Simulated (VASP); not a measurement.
# SnSe (P6_3/mmc) in VASP: a series of runs

The runs below take SnSe through single point, with HSE06, PBE-based screened hybrid with 30 % exact exchange.

Everything below comes from runs of VASP 6.6.1. Logs are shortened: lines on timing, memory, paths and dates and some standing lists are left out, and cuts for length are marked.

## 1. The cell of the first run

The structure is hexagonal, space group P6_3/mmc (No. 194). Conventional cell: a = 4.138 Å, b = 4.138 Å, c = 7.484 Å, α = 90.00°, β = 90.00°, γ = 120.00°. Within 4.2 Å of Sn (site symmetry -3m) lie 6 Se at 3.03 Å and 8 Sn at 3.74 to 4.14 Å. Within 4.2 Å of Se (site symmetry -6m2) lie 6 Sn at 3.03 Å and 6 Se at 4.14 Å.

## 2. Single point, HSE06

POSCAR reads:

```
SnSe
1.0
    4.1382210481      0.0000000000      0.0000000000
   -2.0691105240      3.5838045541      0.0000000000
    0.0000000000      0.0000000000      7.4840920913
Sn Se
2 2
Direct
    0.0000000000      0.0000000000      0.0000000000
    0.0000000000      0.0000000000      0.5000000000
    0.3333333333      0.6666666667      0.2500000000
    0.6666666667      0.3333333333      0.7500000000
```

INCAR.step1 reads:

```
SYSTEM = SnSe
PREC = Accurate
ENCUT = 520
EDIFF = 1E-5
ISMEAR = -1
SIGMA = 0.02
LREAL = .False.
LASPH = .True.
NELM = 80
ALGO = Normal
ISIF = 2
LWAVE = .True.
LCHARG = .False.
GGA = PE
NBANDS = 28
KPAR = 2
```

INCAR.step2 reads:

```
SYSTEM = SnSe
PREC = Accurate
ENCUT = 520
EDIFF = 1E-7
ISMEAR = -1
SIGMA = 0.02
LREAL = .False.
LASPH = .True.
NELM = 80
ALGO = Normal
ISIF = 2
LWAVE = .False.
LCHARG = .False.
GGA = PE
LHFCALC = .True.
HFSCREEN = 0.2079
PRECFOCK = Normal
ISTART = 1
NBANDS = 28
KPAR = 2
```

KPOINTS reads:

```
Automatic mesh
0
Gamma
  6 6 2
  0 0 0
```

Potentials or basis: VASP PAW PBE potentials, release 64 (Sn_d, Se).

Command:

```
> cat potpaw_PBE.64/Sn_d/POTCAR potpaw_PBE.64/Se/POTCAR > POTCAR
> cp INCAR.step1 INCAR
> mpirun -np 2 vasp_std > vasp.out
> cp INCAR.step2 INCAR
> mpirun -np 2 vasp_std > vasp.out
```

OUTCAR:

```text
SYSTEM = SnSe
   PREC = Accurate
   ENCUT = 520
   EDIFF = 1E-7
   ISMEAR = -1
   LREAL = .False.
   LASPH = .True.
   NELM = 80
   ISIF = 2
   GGA = PE
   LHFCALC = .True.
   HFSCREEN = 0.2079
   PRECFOCK = Normal
   ISTART = 1

 ion  position               nearest neighbor table
   1  0.000  0.000  0.000-   3 3.03   4 3.03   3 3.03   4 3.03   4 3.03   3 3.03   2 3.74   2 3.74

   2  0.000  0.000  0.500-   3 3.03   4 3.03   3 3.03   4 3.03   4 3.03   3 3.03   1 3.74   1 3.74

   3  0.333  0.667  0.250-   1 3.03   2 3.03   1 3.03   2 3.03   1 3.03   2 3.03
   4  0.667  0.333  0.750-   1 3.03   2 3.03   1 3.03   2 3.03   1 3.03   2 3.03

  LATTYP: Found a hexagonal cell.
 ALAT       =     4.1382210481
 C/A-ratio  =     1.8085288351

  Lattice vectors:

 A1 = (   4.1382210481,   0.0000000000,   0.0000000000)
 A2 = (  -2.0691105240,   3.5838045541,   0.0000000000)
 A3 = (   0.0000000000,   0.0000000000,   7.4840920913)

Analysis of symmetry for initial positions (statically):
=====================================================================
 Subroutine PRICEL returns:
 Original cell was already a primitive cell.

 Routine SETGRP: Setting up the symmetry group for a
 hexagonal supercell.

 Subroutine GETGRP returns: Found 24 space group operations
 (whereof 12 operations were pure point group operations)
 out of a pool of 24 trial point group operations.

The static configuration has the point symmetry D_3d.
 The point group associated with its full space group is D_6h.

Analysis of symmetry for dynamics (positions and initial velocities):
=====================================================================
 Subroutine PRICEL returns:
 Original cell was already a primitive cell.

 Routine SETGRP: Setting up the symmetry group for a
 hexagonal supercell.

 Subroutine GETGRP returns: Found 24 space group operations
 (whereof 12 operations were pure point group operations)
 out of a pool of 24 trial point group operations.

The dynamic configuration has the point symmetry D_3d.
 The point group associated with its full space group is D_6h.

 Subroutine INISYM returns: Found 24 space group operations
 (whereof 12 operations are pure point group operations),
 and found     1 'primitive' translations
[... 89 lines left out ...]
   LREAL  =      F    real-space projection
   EDIFFG = 0.1E-05   stopping-criterion for IOM
   NSW    =      0    number of steps for IOM
   IBRION =     -1    ionic relax: 0-MD 1-quasi-New 2-CG
   NFREE  =      0    steps in history (QN), initial steepest desc. (CG)
   ISIF   =      2    stress and relaxation
   ISYM   =      3    0-nonsym 1-usesym 2-fastsym
   POTIM  = 0.5000    time-step for ionic-motion
   TEBEG  =    0.0;   TEEND  =   0.0 temperature during run
   PSTRESS=    0.0 pullay stress
   NELECT =      40.0000    total number of electrons
   NUPDOWN=      -1.0000    fix difference up-down
   EMIN   =  10.00;   EMAX   =-10.00  energy-range for DOS
   EFERMI =   0.00;   METHOD = LEGACY
   ISMEAR =    -1;   SIGMA  =   0.02  broadening in eV -4-tet -1-fermi 0-gaus
   EFERMI_NEDOS =   21; number of points for ismear=-14 and -15
   IALGO  =     38    algorithm
   IMIX   =      1    mixing-type and parameters
     AMIX     =   0.40;   BMIX     =  1.00
     AMIX_MAG =   1.60;   BMIX_MAG =  1.00
  volume/ion in A,a.u.               =      27.75       187.26
  Fermi-wavevector in a.u.,A,eV,Ry     =   1.165009  2.201547 18.466439  1.357245
  Thomas-Fermi vector in A             =   2.301540
   LORBIT       =      0    0 simple, 1 ext, 2 COOP (PROOUT), +10 PAW based schemes
   GGA     = PE    functional components
   LHFCALC =     T    Hartree Fock is set to
   PRECFOCK=normal    Normal, Fast or Accurate (Low or Medium for compatibility)
   ENCUT4O =  -1.0   cutoff for four orbital integrals eV
   NKREDX  =     1    reduce k-point grid by
   NKREDY  =     1    reduce k-point grid by
   NKREDZ  =     1    reduce k-point grid by
   AEXX    =    0.2500 exact exchange contribution
   HFSCREEN=    0.2079 screening length (either q_TF or 0.3 A-1)
   HFSCREENC=   0.2079 screening length for correlation (either q_TF or 0.3 A-1)
   ENCUTFOCK=  -1.0 apply spherical cutoff to Coloumb kernel
   IVDW    =     0    specifies the selected vdW correction
   LEPSILON=     F    determine dielectric tensor
   LRPA    =     F    only Hartree local field effects (RPA)
 non-spin polarized calculation
  energy-cutoff  :      520.00
  volume of cell :      110.99
 maximum number of plane-waves:      3016
 NGX is ok and might be reduce to    32

 number of electron      40.0000017 magnetization

 Free energy of the ion-electron system (eV)
  ---------------------------------------------------
  ext. energy  EPLUGINS =         0.00000000
  ---------------------------------------------------
  free energy    TOTEN  =       -19.23604537 eV

  energy without entropy =      -19.23571460  energy(sigma->0) =      -19.23587999

 E-fermi :   5.5279     XC(G=0):  -7.9209

 val. band max:        5.4492086732   @ k =   0.5000  -0.0000   0.0000
 cond. band min:       5.6068010228   @ k =   0.0000   0.0000   0.0000
 fundamental gap:      0.1575923495
 Fermi energy:         5.5279265637

 k-point     1 :       0.0000    0.0000    0.0000
  band No.  band energies     occupation
      1     -18.7640      2.00000
      2     -18.7526      2.00000
      3     -18.7526      2.00000
      4     -18.7451      2.00000
      5     -18.7451      2.00000
      6     -18.7365      2.00000
[... 423 lines left out ...]
     27      13.0143      0.00000
     28      13.0143      0.00000

------------------------ aborting loop because EDIFF is reached ----------------------------------------

  FORCE on cell =-STRESS in cart. coord.  units (eV):
  Direction    XX          YY          ZZ          XY          YZ          ZX
  --------------------------------------------------------------------------------------
  -------------------------------------------------------------------------------------
  Total       -0.0283810     -0.0283810     -0.4629089     -0.0000000      0.0000000     -0.0000000
  in kB       -0.4096761     -0.4096761     -6.6820382     -0.0000000      0.0000000     -0.0000000
  external PRESSURE =      -2.5004635 kB  Pullay stress =       0.0000000 kB

 VOLUME and BASIS-vectors are now :
 -----------------------------------------------------------------------------
  energy-cutoff  :      520.00
  volume of cell :      110.99
      direct lattice vectors                 reciprocal lattice vectors
     4.138221048  0.000000000  0.000000000     0.241649730  0.139516537  0.000000000
    -2.069110524  3.583804554  0.000000000     0.000000000  0.279033074  0.000000000
     0.000000000  0.000000000  7.484092091     0.000000000  0.000000000  0.133616742

 POSITION                                       TOTAL-FORCE (eV/Angst)
 -----------------------------------------------------------------------------------
      0.00000      0.00000      0.00000         0.000000      0.000000     -0.000000
      0.00000      0.00000      3.74205         0.000000      0.000000     -0.000000
     -0.00000      2.38920      1.87102        -0.000000      0.000000      0.000000
      2.06911      1.19460      5.61307         0.000000      0.000000      0.000000
 -----------------------------------------------------------------------------------
    total drift:                                0.000000      0.000000     -0.000004

  FREE ENERGIE OF THE ION-ELECTRON SYSTEM (eV)
  ---------------------------------------------------
  free  energy   TOTEN  =       -19.2360453741 eV

  energy  without entropy=      -19.2357146046  energy(sigma->0) =      -19.23587999
```

OSZICAR.step1:

```text
N       E                     dE             d eps       ncg     rms          rms(c)
DAV:   1     0.365415277038E+03    0.36542E+03   -0.19026E+04   804   0.178E+03
DAV:   2     0.340100806694E+02   -0.33141E+03   -0.32233E+03   808   0.464E+02
DAV:   3    -0.142239240734E+02   -0.48234E+02   -0.46916E+02   960   0.154E+02
DAV:   4    -0.165464743467E+02   -0.23226E+01   -0.23100E+01   896   0.347E+01
DAV:   5    -0.166100557416E+02   -0.63581E-01   -0.63572E-01  1048   0.619E+00    0.439E+00
DAV:   6    -0.161883894067E+02    0.42167E+00   -0.90776E-01  1052   0.503E+00    0.265E+00
DAV:   7    -0.161867124492E+02    0.16770E-02   -0.21204E-01   976   0.171E+00    0.126E+00
DAV:   8    -0.161890304289E+02   -0.23180E-02   -0.26366E-02   876   0.114E+00    0.192E-01
DAV:   9    -0.161882756632E+02    0.75477E-03   -0.55165E-03   920   0.464E-01    0.699E-02
DAV:  10    -0.161884177620E+02   -0.14210E-03   -0.57631E-04   816   0.126E-01    0.418E-02
DAV:  11    -0.161884704392E+02   -0.52677E-04   -0.10212E-04   752   0.577E-02    0.101E-02
DAV:  12    -0.161884694387E+02    0.10004E-05   -0.14844E-05   500   0.217E-02
   1 F= -.16188469E+02 E0= -.16186874E+02  d E =-.319122E-02
```

Run time: 1.7 h. Hardware: 2 MPI ranks of Intel Xeon Platinum 8259CL at 2.50GHz (Skylake/Cascade Lake), shared host; peak memory 0.39 GiB.

What came out:

```yaml
Free_energy: -19.2360 eV
Pressure: -0.3 GPa
Band_gap_on_the_k_mesh: zero (bands 20 and 21 overlap by 0.60 eV)
```

Stress tensor (GPa, compression positive):
```
-0.04  0.00  0.00
 0.00 -0.04  0.00
 0.00  0.00 -0.67
```

Caveat: the k points lie up to 0.42 Å⁻¹ apart, too coarse for converged energies and pressures of a metal; the PAW data sets were made with another functional, which shifts forces and pressure a little; spin-orbit coupling is left out, which moves the levels of the heavy elements.

## 3. Single point, PBE-based screened hybrid with 30 % exact exchange

POSCAR is that of step 2.

INCAR.step1 reads:

```
ALGO = Normal
EDIFF = 1E-5
ENCUT = 520
GGA = PE
ISIF = 2
ISMEAR = -1
KPAR = 2
LASPH = True
LREAL = False
LWAVE = True
NBANDS = 28
NELM = 60
PREC = Accurate
SIGMA = 0.02
```

INCAR.step2 reads:

```
AEXX = 0.3
ALGO = Normal
EDIFF = 1E-6
ENCUT = 520
GGA = PE
HFSCREEN = 0.1
ISIF = 2
ISMEAR = -1
ISTART = 1
KPAR = 2
LASPH = True
LCHARG = True
LHFCALC = True
LREAL = False
LVHAR = True
LWAVE = False
NBANDS = 28
NELM = 60
PREC = Accurate
PRECFOCK = Normal
SIGMA = 0.02
```

KPOINTS reads:

```
k-points
0
Gamma
  6 6 2
```

Potentials or basis: VASP PAW PBE potentials, release 64 (Sn_d, Se).

Command:

```
> cat potpaw_PBE.64/Sn_d/POTCAR potpaw_PBE.64/Se/POTCAR > POTCAR
> cp INCAR.step1 INCAR
> mpirun -np 2 vasp_std > vasp.out
> cp INCAR.step2 INCAR
> mpirun -np 2 vasp_std > vasp.out
```

OUTCAR:

```text
AEXX = 0.3
   EDIFF = 1E-6
   ENCUT = 520
   GGA = PE
   HFSCREEN = 0.1
   ISIF = 2
   ISMEAR = -1
   ISTART = 1
   LASPH = True
   LHFCALC = True
   LREAL = False
   NELM = 60
   PREC = Accurate
   PRECFOCK = Normal

 ion  position               nearest neighbor table
   1  0.000  0.000  0.000-   3 3.03   4 3.03   3 3.03   4 3.03   4 3.03   3 3.03   2 3.74   2 3.74

   2  0.000  0.000  0.500-   3 3.03   4 3.03   3 3.03   4 3.03   4 3.03   3 3.03   1 3.74   1 3.74

   3  0.333  0.667  0.250-   1 3.03   2 3.03   1 3.03   2 3.03   1 3.03   2 3.03
   4  0.667  0.333  0.750-   1 3.03   2 3.03   1 3.03   2 3.03   1 3.03   2 3.03

  LATTYP: Found a hexagonal cell.
 ALAT       =     4.1382210481
 C/A-ratio  =     1.8085288351

  Lattice vectors:

 A1 = (   4.1382210481,   0.0000000000,   0.0000000000)
 A2 = (  -2.0691105240,   3.5838045541,   0.0000000000)
 A3 = (   0.0000000000,   0.0000000000,   7.4840920913)

[... 171 lines left out ...]
  ext. energy  EPLUGINS =         0.00000000
  ---------------------------------------------------
  free energy    TOTEN  =       -21.02639859 eV

  energy without entropy =      -21.02637361  energy(sigma->0) =      -21.02638610

 E-fermi :   5.6215     XC(G=0):  -7.3818

 val. band max:        5.4814798699   @ k =   0.5000  -0.0000   0.0000
 cond. band min:       5.7647137073   @ k =   0.0000   0.0000   0.0000
 fundamental gap:      0.2832338374
 Fermi energy:         5.6215305136

 k-point     1 :       0.0000    0.0000    0.0000
  band No.  band energies     occupation
      1     -19.5359      2.00000
      2     -19.5258      2.00000
      3     -19.5258      2.00000
      4     -19.5174      2.00000
      5     -19.5174      2.00000
      6     -19.5084      2.00000
[... 423 lines left out ...]
     27      13.3026      0.00000
     28      13.3026      0.00000

------------------------ aborting loop because EDIFF is reached ----------------------------------------

  FORCE on cell =-STRESS in cart. coord.  units (eV):
  Direction    XX          YY          ZZ          XY          YZ          ZX
  --------------------------------------------------------------------------------------
  -------------------------------------------------------------------------------------
  Total       -0.2768803     -0.2768803     -0.7652762     -0.0000000      0.0000000     -0.0000000
  in kB       -3.9967371     -3.9967371    -11.0466777     -0.0000000      0.0000000     -0.0000000
  external PRESSURE =      -6.3467173 kB  Pullay stress =       0.0000000 kB

 VOLUME and BASIS-vectors are now :
 -----------------------------------------------------------------------------
  energy-cutoff  :      520.00
  volume of cell :      110.99
      direct lattice vectors                 reciprocal lattice vectors
     4.138221048  0.000000000  0.000000000     0.241649730  0.139516537  0.000000000
    -2.069110524  3.583804554  0.000000000     0.000000000  0.279033074  0.000000000
     0.000000000  0.000000000  7.484092091     0.000000000  0.000000000  0.133616742

 POSITION                                       TOTAL-FORCE (eV/Angst)
 -----------------------------------------------------------------------------------
      0.00000      0.00000      0.00000        -0.000000      0.000000      0.000000
      0.00000      0.00000      3.74205        -0.000000      0.000000      0.000000
     -0.00000      2.38920      1.87102        -0.000000      0.000000     -0.000000
      2.06911      1.19460      5.61307         0.000000      0.000000     -0.000000
 -----------------------------------------------------------------------------------
    total drift:                               -0.000000     -0.000000      0.000000

  FREE ENERGIE OF THE ION-ELECTRON SYSTEM (eV)
  ---------------------------------------------------
  free  energy   TOTEN  =       -21.0263985916 eV

  energy  without entropy=      -21.0263736065  energy(sigma->0) =      -21.02638610
```

It took 60 min on 2 MPI ranks of Intel Xeon Platinum 8259CL at 2.50GHz (Skylake/Cascade Lake), shared host; peak memory 0.39 GiB.

Results:

| Item | Value |
| --- | --- |
| Free energy | -21.0264 eV |
| Pressure | -0.6 GPa |
| Band gap on the k mesh | zero (bands 20 and 21 overlap by 0.52 eV) |

Stress tensor (GPa, compression positive):
```
-0.40  0.00  0.00
 0.00 -0.40  0.00
 0.00  0.00 -1.10
```

Caveat: the k points lie up to 0.42 Å⁻¹ apart, too coarse for converged energies and pressures of a metal; the PAW data sets were made with another functional, which shifts forces and pressure a little; spin-orbit coupling is left out, which moves the levels of the heavy elements.

The gap in the log of VASP goes by the Fermi energy; the results here count the filled bands.